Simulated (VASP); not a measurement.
**B3WC2: relaxation of cell and atoms with PBE**

B3WC2:

```xyz
6
Lattice="5.0045 0.0000 0.0000 -2.5022 4.3340 0.0000 0.0000 0.0000 2.7796" Properties=species:S:1:pos:R:3 pbc="T T T"
B     2.5022    0.0000    1.3898
B     1.2511    2.1670    1.3898
B    -1.2511    2.1670    1.3898
W     0.0000    0.0000    0.0000
C     0.0000    2.8893    0.0000
C     2.5022    1.4447    0.0000
```

The cell was generated, and may not be a known phase.

```yaml
Program: VASP 6.6.1
Task: relaxation of cell and atoms
Functional: PBE
Potentials_or_basis: VASP PAW PBE potentials, release 64 (B, W_sv, C)
Cutoff: 600 eV
k_mesh: 6 × 6 × 6
Occupations: gaussian, width 0.1 eV
Spin: no spin polarisation
Dipole_correction: no
Further_INCAR_settings: ALGO = Normal; EDIFF = 1e-07; IBRION = 2; EDIFFG = -0.04; NSW = 90; ISIF = 3
```

The relaxed volume is 7.31 Å³/atom. The relaxed cell is a = 4.358 Å, b = 4.358 Å, c = 2.668 Å, α = 90.00°, β = 90.00°, γ = 120.00°, the space group after relaxing (to 0.1 Å) is P6/mmm (No. 191) and the energy gained by relaxing is 519.4 meV/atom. The ionic steps are 8. The pressure after relaxing is 0.0 GPa and the band gap on the k mesh is zero (an odd number of electrons rules out a gap without spin polarisation).

Stress tensor (GPa, compression positive):
```
-0.03  0.00  0.00
 0.00 -0.03  0.00
 0.00  0.00  0.06
```

The path:
| step | energy change (eV) | largest force (eV/Å) | pressure (GPa) | volume (Å³) |
| --- | --- | --- | --- | --- |
| 1 | 0.0000 | 0.0000 | -44.13 | 60.29 |
| 2 | -2.0496 | 0.0000 | 50.64 | 39.22 |
| 3 | -2.8093 | 0.0000 | 0.63 | 44.85 |
| 4 | -3.1095 | 0.0000 | 1.61 | 43.76 |
| 5 | -3.1144 | 0.0000 | 2.05 | 43.57 |
| 6 | -3.1145 | 0.0000 | 2.00 | 43.60 |
| 7 | -3.1145 | 0.0000 | -1.97 | 44.17 |
| 8 | -3.1163 | 0.0000 | 0.00 | 43.88 |

Final structure:
```
B W C
1.0
     4.35783    0.00000    0.00000
    -2.17891    3.77399    0.00000
     0.00000    0.00000    2.66804
B W C
3 1 2
Direct
  0.50000 0.00000 0.50000
  0.50000 0.50000 0.50000
  0.00000 0.50000 0.50000
  0.00000 0.00000 0.00000
  0.33333 0.66667 0.00000
  0.66667 0.33333 0.00000
```

Levels at points of the mesh, in eV from the Fermi level:
```
           k point  band 13  band 14  band 15  band 16  band 17  band 18
(0.00, 0.00, 0.00)    -0.86     0.88     0.88     1.19     1.76     1.76
(0.50, 0.00, 0.00)    -3.51    -2.47    -0.67     0.04     1.14     1.99
(0.00, 0.00, 0.50)    -3.40    -3.40    -2.11    -2.11     2.12     2.12
(0.50, 0.00, 0.50)    -3.64    -3.32    -2.08    -0.02     0.11     0.83
```

It used 200 s of CPU time on 1 thread of Intel Xeon 8481C, on a shared host.

Caveat: the k points lie up to 0.39 Å⁻¹ apart in the final cell, too coarse for converged energies and pressures of a metal; the volume moved by over 15 % at a fixed basis, so the end points are rough; spin-orbit coupling is left out, which moves the levels of the heavy elements; an odd number of electrons without spin polarisation forces a metal; a magnetic or distorted state may lie lower.
